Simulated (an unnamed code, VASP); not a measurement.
**Two plane-wave programs on YTl3Pb**

```
Y Tl Pb
1.0
     5.15874    0.00000    0.00000
     0.00000    5.15874    0.00000
     0.00000    0.00000    5.15874
Y Tl Pb
1 3 1
Cartesian
  0.0000 0.0000 0.0000
  0.0000 2.5794 2.5794
  2.5794 0.0000 2.5794
  2.5794 2.5794 0.0000
  2.5794 2.5794 2.5794
```

Alike in both runs: task single point; functional PBE; k mesh 4 × 4 × 4; occupations gaussian, width 0.1 eV; no spin polarisation.

|  | VASP | unnamed code |
| --- | --- | --- |
| version | VASP 6.6.1 | unnamed code |
| potentials or method | VASP PAW PBE potentials, release 64 (Y_sv, Tl_d, Pb_d) | scalar-relativistic, plane waves, PAW |
| plane-wave cutoff (eV) | 520 | 420 |
| valence electrons in the cell | 64 | 64 |

```tsv
	VASP	unnamed code	unnamed code less VASP
gap on the k mesh at the Fermi level (eV)	none	none	-
pressure (GPa)	22.3	22.4	+0.07
```

A gap of «none» marks a metal or a gap that the smearing closes.

Spin-orbit coupling is off throughout.

How long it took:

|  | VASP | unnamed code |
| --- | --- | --- |
| wall time | not given | 2.7 s |
| run on | 1 core | 1 thread |
| processor | virtual AMD Turin | Arm Neoverse V2 |
| launch command | `mpirun -np 1 vasp_std > vasp.out` | `dft run input.yaml --threads 1 --pin off --max-ram 2560MiB --backend cpu --events-out ev --progress --plain --runs-dir out` |

Each time is that of a single run on a shared host, so it is rough. A time includes anything else that the run computed. The unnamed code was a development build. These times show the scale of the cost.
